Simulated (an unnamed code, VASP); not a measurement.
**Mg8O9 in VASP and in the unnamed code**

```
Mg O
1.0
     0.00000    4.30300    4.30300
     4.30300    0.00000    4.30300
     4.30300    4.30300    0.00000
Mg O
8 9
Direct
  0.01720 0.01744 0.99763
  0.00413 0.00464 0.50458
  0.01682 0.49650 0.99640
  0.01722 0.49755 0.51749
  0.49651 0.01653 0.99675
  0.49686 0.01768 0.51770
  0.50956 0.50951 0.00951
  0.49651 0.49682 0.51644
  0.25690 0.25711 0.25700
  0.25681 0.25715 0.75712
  0.25684 0.75708 0.25703
  0.25692 0.75708 0.75702
  0.75687 0.25709 0.25706
  0.75701 0.25698 0.75700
  0.70969 0.70909 0.20899
  0.75690 0.75703 0.75711
  0.80423 0.80503 0.30516
```

Alike in both runs: functional PBE; dispersion D3(BJ); k mesh 3 × 3 × 3; occupations gaussian, width 0.05 eV; collinear spin.

The unnamed code relaxed the structure, and its values are those at the end. VASP's run is a single point on that final structure, the one shown.

|  | VASP | unnamed code |
| --- | --- | --- |
| version | VASP 6.6.1 | unnamed code |
| potentials or method | VASP PAW PBE potentials, release 64 (Mg_sv, O) | scalar-relativistic, plane waves, PAW |
| plane-wave cutoff (eV) | 750 | 420 |
| valence electrons in the cell | 134 | 134 |

The unnamed code gave:

| Quantity | Value |
| --- | --- |
| gap on the k mesh at the Fermi level (eV) | 3.41 |
| rms of the force components (eV/Å) | 0.006 |
| net moment per atom (μB) | 0.00 |

Task: What did VASP give for the same quantities?

Result: gap on the k mesh at the Fermi level (eV): 3.41; rms of the force components (eV/Å): 0.035; net moment per atom (μB): 0.00.

The unnamed code's warnings: seeded moment not kept.

The k mesh is coarse, so the values compare programs but aren't converged.

Cost of the runs:

- unnamed code: 128 s of wall time on 4 threads of an Arm Neoverse V2, started by `dft run input.yaml --threads 4 --pin off --max-ram 10240MiB --backend cpu --events-out ev --progress --plain --runs-dir out`.

Each run was timed once on a host shared with other jobs, which can slow it. The unnamed code's time covers its whole relaxation, of 10 steps. The unnamed code was a development build.
